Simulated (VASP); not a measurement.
# GaAs (gw) (Imm2) in VASP: further runs

Runs on GaAs (gw). Level: PBEsol. Tasks: single point.

Program: VASP 6.6.1. These are calculated values, not measurements. Logs are shortened: lines on timing, memory, paths and dates and some standing lists are left out, and cuts for length are marked.

**1. The cell of the first run**

The structure is orthorhombic, space group Imm2 (No. 44). The conventional cell has a = 4.001 Å, b = 4.042 Å, c = 5.634 Å, α = 90.00°, β = 90.00°, γ = 90.00°. Ga (site symmetry mm2) has 4 As at 2.45 to 2.46 Å within 3.2 Å. As (site symmetry mm2) has 4 Ga at 2.45 to 2.46 Å within 3.2 Å.

**2. Single point, PBEsol**

INCAR

```
SYSTEM = GaAs
PREC     = Accurate       ! precision mode
ENCUT    = 500            ! plane-wave cutoff, eV
EDIFF    = 1E-6           ! SCF threshold, eV
ISMEAR   = 0              ! smearing method
SIGMA    = 0.01           ! smearing width, eV
LREAL    = .FALSE.        ! projectors in reciprocal space
LASPH    = .TRUE.         ! aspherical terms in the spheres
NELM     = 120            ! most SCF steps
ALGO     = Normal         ! electronic algorithm
ISIF     = 2              ! what is computed and relaxed
LWAVE    = .FALSE.        ! write WAVECAR
LCHARG   = .TRUE.         ! write CHGCAR
GGA      = PS             ! functional
LELF     = .TRUE.         ! ELF
LVHAR    = .TRUE.       
NBANDS   = 16             ! bands
GGA_COMPAT= .FALSE.
```

KPOINTS

```
regular mesh
0
G
  4 4 4
  0 0 0
```

POSCAR

```
GaAs
1.0
    0.0143870397      2.8434264529      2.8169255544
    2.8434264529      0.0143870397      2.8169255544
    2.8578134926      2.8578134926      0.0000000000
Ga As
1 1
Direct
    0.0007053468      0.0007053468     -0.0007053468
    0.2492946532      0.2492946532      0.2507053468
```

Potentials or basis: VASP PAW PBE potentials, release 64 (Ga_d, As).

Started as:

```
$ cat potpaw_PBE.64/Ga_d/POTCAR potpaw_PBE.64/As/POTCAR > POTCAR
$ mpirun -np 1 vasp_std > vasp.out
```

OUTCAR:

```text
SYSTEM = GaAs
   PREC = Accurate
   ENCUT = 500
   EDIFF = 1E-6
   ISMEAR = 0
   LREAL = .FALSE.
   LASPH = .TRUE.
   NELM = 120
   ISIF = 2
   GGA = PS

 ion  position               nearest neighbor table
   1  0.001  0.001  0.999-   2 2.45   2 2.45   2 2.46   2 2.46
   2  0.249  0.249  0.251-   1 2.45   1 2.45   1 2.46   1 2.46

  LATTYP: Found a body centered orthorhombic cell.
 ALAT       =     4.0008659066
 B/A-ratio  =     1.0101709716
 C/A-ratio  =     1.4081579439

  Lattice vectors:

 A1 = (   2.8434264529,   0.0143870397,  -2.8169255544)
 A2 = (  -2.8434264529,  -0.0143870397,  -2.8169255544)
 A3 = (   0.0143870397,   2.8434264529,   2.8169255544)

Analysis of symmetry for initial positions (statically):
=====================================================================
 Subroutine PRICEL returns:
 Original cell was already a primitive cell.

 Routine SETGRP: Setting up the symmetry group for a
 body centered orthorhombic supercell.

 Subroutine GETGRP returns: Found  4 space group operations
 (whereof  4 operations were pure point group operations)
 out of a pool of  8 trial point group operations.

The static configuration has the point symmetry C_2v.

Analysis of symmetry for dynamics (positions and initial velocities):
=====================================================================
 Subroutine PRICEL returns:
 Original cell was already a primitive cell.

 Routine SETGRP: Setting up the symmetry group for a
 body centered orthorhombic supercell.

 Subroutine GETGRP returns: Found  4 space group operations
 (whereof  4 operations were pure point group operations)
 out of a pool of  8 trial point group operations.

The dynamic configuration has the point symmetry C_2v.

 Subroutine INISYM returns: Found  4 space group operations
 (whereof  4 operations are pure point group operations),
 and found     1 'primitive' translations

----------------------------------------------------------------------------------------

                                     Primitive cell

  volume of cell :      45.5489

  direct lattice vectors                    reciprocal lattice vectors
     0.014387040  2.843426453  2.816925554    -0.176738436  0.176738436  0.177498479
     2.843426453  0.014387040  2.816925554     0.176738436 -0.176738436  0.177498479
     2.857813493  2.857813493  0.000000000     0.174958933  0.174958933 -0.177498479

  length of vectors
     4.002543012  4.002543012  4.041558600     0.306559389  0.306559389  0.304511029

  position of ions in fractional coordinates (direct lattice)
     0.000705347  0.000705347  0.999294653
     0.249294653  0.249294653  0.250705347

  ion indices of the primitive-cell ions
   primitive index   ion index
                 1           1
                 2           2

----------------------------------------------------------------------------------------

 KPOINTS: regular mesh

Automatic generation of k-mesh.
 Grid dimensions read from file:
 generate k-points for:    4    4    4

 Generating k-lattice:

  Cartesian coordinates                     Fractional coordinates (reciprocal lattice)
    -0.044184609  0.044184609  0.044374620     0.250000000  0.000000000  0.000000000
     0.044184609 -0.044184609  0.044374620     0.000000000  0.250000000  0.000000000
     0.043739733  0.043739733 -0.044374620     0.000000000  0.000000000  0.250000000

  Length of vectors
     0.076639847  0.076639847  0.076127757

  Shift w.r.t. Gamma in fractional coordinates (k-lattice)
     0.000000000  0.000000000  0.000000000

 Subroutine IBZKPT returns following result:
 ===========================================

 Found     18 irreducible k-points:

 Following reciprocal coordinates:
            Coordinates               Weight
  0.000000  0.000000  0.000000      1.000000
  0.250000 -0.000000  0.000000      4.000000
  0.500000 -0.000000  0.000000      2.000000
  0.250000  0.250000  0.000000      2.000000
  0.500000  0.250000  0.000000      4.000000
 -0.250000  0.250000  0.000000      2.000000
[... 10 lines left out ...]
  0.250000  0.250000  0.500000      2.000000
 -0.250000  0.250000  0.500000      2.000000
   k-points           NKPTS =     18   k-points in BZ     NKDIM =     18   number of bands    NBANDS=     16
   number of dos      NEDOS =    301   number of ions     NIONS =      2
   total plane-waves  NPLWV =  27000
   dimension x,y,z NGX =    30 NGY =   30 NGZ =   30
   dimension x,y,z NGXF=    60 NGYF=   60 NGZF=   60
   ions per type =               1   1
   NGX,Y,Z   is equivalent  to a cutoff of  12.46, 12.46, 12.34 a.u.
   NGXF,Y,Z  is equivalent  to a cutoff of  24.92, 24.92, 24.68 a.u.
 SYSTEM =  GaAs
   PREC   = accura    normal or accurate (medium, high low for compatibility)
   ISTART =      0    job   : 0-new  1-cont  2-samecut
   ICHARG =      2    charge: 1-file 2-atom 10-const
   ISPIN  =      1    spin polarized calculation?
   LNONCOLLINEAR =      F non collinear calculations
   LSORBIT =      F    spin-orbit coupling
   LASPH  =      T    aspherical Exc in radial PAW
   ENCUT  =  500.0 eV  36.75 Ry    6.06 a.u.   7.30  7.30  7.37*2*pi/ulx,y,z
   NELM   =    120;   NELMIN=  2; NELMDL= -5     # of ELM steps
   EDIFF  = 0.1E-05   stopping-criterion for ELM
   LREAL  =      F    real-space projection
   EDIFFG = 0.1E-04   stopping-criterion for IOM
   NSW    =      0    number of steps for IOM
   IBRION =     -1    ionic relax: 0-MD 1-quasi-New 2-CG
   NFREE  =      0    steps in history (QN), initial steepest desc. (CG)
   ISIF   =      2    stress and relaxation
   ISYM   =      2    0-nonsym 1-usesym 2-fastsym
   POTIM  = 0.5000    time-step for ionic-motion
   TEBEG  =    0.0;   TEEND  =   0.0 temperature during run
   PSTRESS=    0.0 pullay stress
   NELECT =      18.0000    total number of electrons
   NUPDOWN=      -1.0000    fix difference up-down
   EMIN   =  10.00;   EMAX   =-10.00  energy-range for DOS
   EFERMI =   0.00;   METHOD = LEGACY
   ISMEAR =     0;   SIGMA  =   0.01  broadening in eV -4-tet -1-fermi 0-gaus
   EFERMI_NEDOS =   21; number of points for ismear=-14 and -15
   IALGO  =     38    algorithm
   IMIX   =      4    mixing-type and parameters
     AMIX     =   0.40;   BMIX     =  1.00
     AMIX_MAG =   1.60;   BMIX_MAG =  1.00
  volume/ion in A,a.u.               =      22.77       153.69
  Fermi-wavevector in a.u.,A,eV,Ry     =   1.201359  2.270240 19.636801  1.443264
  Thomas-Fermi vector in A             =   2.337170
   LORBIT       =      0    0 simple, 1 ext, 2 COOP (PROOUT), +10 PAW based schemes
   GGA     = PS    functional components
   LHFCALC =     F    Hartree Fock is set to
   AEXX    =    0.0000 exact exchange contribution
   IVDW    =     0    specifies the selected vdW correction
   LEPSILON=     F    determine dielectric tensor
   LRPA    =     F    only Hartree local field effects (RPA)
 non-spin polarized calculation
 Gauss-broadening in eV      SIGMA  =   0.01
  energy-cutoff  :      500.00
  volume of cell :       45.55
 maximum number of plane-waves:      1168
 NGX is ok and might be reduce to    30
   NGX = 15   NGY = 15   NGZ = 15

 number of electron      17.9999991 magnetization

 Free energy of the ion-electron system (eV)
  ---------------------------------------------------
  ext. energy  EPLUGINS =         0.00000000
  ---------------------------------------------------
  free energy    TOTEN  =        -8.90497547 eV

  energy without entropy =       -8.90497547  energy(sigma->0) =       -8.90497547

 E-fermi :   3.9128     XC(G=0):  -9.7129

 val. band max:        3.8140259089   @ k =   0.0000   0.0000   0.0000
 cond. band min:       4.1583949069   @ k =   0.0000   0.0000   0.0000
 fundamental gap:      0.3443689980
 Fermi energy:         3.9127663663

 k-point     1 :       0.0000    0.0000    0.0000
  band No.  band energies     occupation
      1     -11.0405      2.00000
      2     -11.0403      2.00000
      3     -11.0380      2.00000
      4     -10.9639      2.00000
      5     -10.9624      2.00000
      6      -8.9173      2.00000
[... 8 lines left out ...]
     15      13.7483      0.00000
     16      13.9252      0.00000

 k-point     2 :       0.2500   -0.0000    0.0000
  band No.  band energies     occupation
      1     -11.0813      2.00000
      2     -11.0293      2.00000
      3     -11.0278      2.00000
      4     -10.9635      2.00000
      5     -10.9620      2.00000
      6      -8.2219      2.00000
[... 8 lines left out ...]
     15      12.6260      0.00000
     16      12.7601      0.00000

 k-point     3 :       0.5000   -0.0000    0.0000
  band No.  band energies     occupation
      1     -11.1172      2.00000
      2     -11.0214      2.00000
      3     -11.0201      2.00000
      4     -10.9597      2.00000
      5     -10.9583      2.00000
      6      -7.1379      2.00000
[... 8 lines left out ...]
     15      15.5148      0.00000
     16      15.5857      0.00000

 k-point     4 :       0.2500    0.2500    0.0000
  band No.  band energies     occupation
      1     -11.0999      2.00000
      2     -11.0171      2.00000
      3     -11.0166      2.00000
      4     -10.9758      2.00000
      5     -10.9558      2.00000
      6      -7.9844      2.00000
[... 8 lines left out ...]
     15      14.7635      0.00000
     16      15.0228      0.00000
[... 210 lines left out ...]
 k-point    16 :       0.5000    0.0000    0.5000
  band No.  band energies     occupation
      1     -11.1469      2.00000
      2     -10.9916      2.00000
      3     -10.9914      2.00000
      4     -10.9875      2.00000
      5     -10.9511      2.00000
      6      -6.4286      2.00000
[... 8 lines left out ...]
     15      16.7704      0.00000
     16      17.0591      0.00000

 k-point    17 :       0.2500    0.2500    0.5000
  band No.  band energies     occupation
      1     -11.1116      2.00000
      2     -11.0163      2.00000
      3     -11.0159      2.00000
      4     -10.9647      2.00000
      5     -10.9634      2.00000
      6      -7.3063      2.00000
[... 8 lines left out ...]
     15      13.7579      0.00000
     16      16.2409      0.00000

 k-point    18 :      -0.2500    0.2500    0.5000
  band No.  band energies     occupation
      1     -11.1340      2.00000
      2     -11.0096      2.00000
      3     -10.9961      2.00000
      4     -10.9725      2.00000
      5     -10.9603      2.00000
      6      -6.3678      2.00000
[... 8 lines left out ...]
     15      15.7415      0.00000
     16      16.8640      0.00000

------------------------ aborting loop because EDIFF is reached ----------------------------------------

  FORCE on cell =-STRESS in cart. coord.  units (eV):
  Direction    XX          YY          ZZ          XY          YZ          ZX
  --------------------------------------------------------------------------------------
  -------------------------------------------------------------------------------------
  Total       -0.0475296     -0.0475296      0.1125026     -0.1443805      0.0000000      0.0000000
  in kB       -1.6718478     -1.6718478      3.9572641     -5.0785650      0.0000000      0.0000000
  external PRESSURE =       0.2045229 kB  Pullay stress =       0.0000000 kB

 VOLUME and BASIS-vectors are now :
 -----------------------------------------------------------------------------
  energy-cutoff  :      500.00
  volume of cell :       45.55
      direct lattice vectors                 reciprocal lattice vectors
     0.014387040  2.843426453  2.816925554    -0.176738436  0.176738436  0.177498479
     2.843426453  0.014387040  2.816925554     0.176738436 -0.176738436  0.177498479
     2.857813493  2.857813493  0.000000000     0.174958933  0.174958933 -0.177498479

 POSITION                                       TOTAL-FORCE (eV/Angst)
 -----------------------------------------------------------------------------------
      2.85781      2.85781      0.00397        -0.000000     -0.000000     -0.006223
      1.42891      1.42891      1.40449         0.000000      0.000000      0.006223
 -----------------------------------------------------------------------------------
    total drift:                               -0.000000     -0.000000      0.000222

  FREE ENERGIE OF THE ION-ELECTRON SYSTEM (eV)
  ---------------------------------------------------
  free  energy   TOTEN  =        -8.9049754659 eV

  energy  without entropy=       -8.9049754659  energy(sigma->0) =       -8.90497547
```

Wall time 17 s (1 thread of Intel Xeon 6975P-C, shared host); peak memory 0.17 GiB.

What came out:

| Quantity | Value |
| --- | --- |
| Free energy | -8.9050 eV |
| Pressure | 0.0 GPa |
| Largest force | 0.006 eV/Å |
| Band gap on the k mesh | 0.34 eV, direct |

Forces on the atoms (eV/Å):
```
Ga   0.000  0.000 -0.006
As   0.000  0.000  0.006
```

Caveat: the k points lie up to 0.48 Å⁻¹ apart; the PAW data sets were made with another functional, which shifts forces and pressure a little. A k mesh can miss the band edges.

**3. Single point, PBEsol**

INCAR

```
  PREC = Accurate
  ENCUT = 500
  EDIFF = 1E-6
  ISMEAR = 0
  SIGMA = 0.01
  LREAL = F
  LASPH = T
  NELM = 120
  ALGO = Normal
  ISIF = 2
  LWAVE = F
  LCHARG = T
  GGA = PS
  LELF = T
  LVHAR = T
  NBANDS = 16
  GGA_COMPAT = F
```

KPOINTS

```
Automatic mesh
0
Gamma
  4 4 4
```

POSCAR is that of step 2.

Potentials or basis: VASP PAW PBE potentials, release 64 (Ga_d, As).

Started as:

```
$ cat potpaw_PBE.64/Ga_d/POTCAR potpaw_PBE.64/As/POTCAR > POTCAR
$ mpirun -np 1 vasp_std > vasp.out
```

Run time: 18 s. Hardware: 1 thread of Intel Xeon 6975P-C, shared host; peak memory 0.17 GiB.

The run converged. Its results:

```
Free energy            : -8.9050 eV
Pressure               : 0.0 GPa
Largest force          : 0.006 eV/Å
Band gap on the k mesh : 0.34 eV, direct
```

Forces on the atoms (eV/Å):
```
Ga   0.000  0.000 -0.006
As   0.000  0.000  0.006
```

Stress tensor (GPa, compression positive):
```
-0.17 -0.51  0.00
-0.51 -0.17  0.00
 0.00  0.00  0.40
```

Levels at points of the mesh, in eV from the valence-band top:
```tsv
k point	band 5	band 6	band 7	band 8	band 9	band 10	band 11	band 12	band 13	band 14
(0.00, 0.00, 0.00)	-14.78	-12.73	-0.09	-0.01	0.00	0.34	3.57	3.60	3.68	7.31
(0.50, 0.00, 0.00)	-14.77	-10.95	-6.69	-1.25	-1.15	0.80	4.44	4.54	7.49	10.21
(0.50, 0.50, 0.00)	-14.76	-10.21	-6.84	-2.82	-2.70	1.23	1.49	9.98	10.03	10.82
(0.00, 0.00, 0.50)	-14.77	-10.99	-6.71	-1.17	-1.13	0.90	4.52	4.55	7.54	10.14
(0.50, 0.00, 0.50)	-14.77	-10.24	-6.89	-2.70	-2.69	1.32	1.55	9.95	10.03	10.76
```

Caveat: the k points lie up to 0.48 Å⁻¹ apart; the PAW data sets were made with another functional, which shifts forces and pressure a little. A k mesh can miss the band edges.
